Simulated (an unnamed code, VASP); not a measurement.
**One calculation of SnO2, two programs**

```
Sn O
1.0
     0.00000    3.70617    4.35495
    -3.20964   -1.85309    4.35495
     3.20964   -1.85309    4.35495
Sn O
4 8
Direct
  0.48622 0.48622 0.48622
  0.50000 0.00000 0.00000
  0.00000 0.00000 0.50000
  0.00000 0.50000 0.00000
  0.24125 0.24125 0.24125
  0.24125 0.74125 0.74125
  0.74125 0.74125 0.24125
  0.74125 0.24125 0.74125
  0.75875 0.75875 0.75875
  0.75875 0.25875 0.25875
  0.25875 0.25875 0.75875
  0.25875 0.75875 0.25875
```

Alike in both runs: task single point; functional r2SCAN; k mesh 6 × 6 × 6; occupations gaussian, width 0.05 eV; no spin polarisation.

|  | VASP | unnamed code |
| --- | --- | --- |
| version | VASP 6.6.1 | unnamed code |
| potentials or method | VASP PAW PBE potentials, release 64 (Sn_d, O) | scalar-relativistic, plane waves, PAW |
| plane-wave cutoff (eV) | 520 | 500 |
| valence electrons in the cell | 104 | 104 |

|  | VASP | unnamed code | unnamed code less VASP |
| --- | --- | --- | --- |
| gap on the k mesh at the Fermi level (eV) | 2.22 | 2.23 | +0.006 |
| least direct gap on the mesh (eV) | 2.22 | 2.23 | +0.006 |
| pressure (GPa) | 1.5 | 0.3 | -1.15 |
| traceless stress, the component that is largest in VASP (GPa) | -1.38 | -0.65 | +0.730 |
| rms of the force components (eV/Å) | 0.511 | 0.500 | -0.0115 |

VASP's potentials were made for PBE, not for r2SCAN. Atom by atom the forces differ by 0.042 eV/Å (rms over components). The functional is the same, so the differences come from potentials, cutoffs and numerics.

Cost of the runs:

- unnamed code: 59 s of wall time on 1 thread of an Arm Neoverse V1, started by `dft run input.yaml --threads 1 --pin off --max-ram 2560MiB --backend cpu --events-out ev --progress --plain --runs-dir out`.

Each time is that of a single run on a host shared with other jobs, which can slow it. A run may also have computed things that aren't shown. The unnamed code was a development build. These times show the scale of the cost.
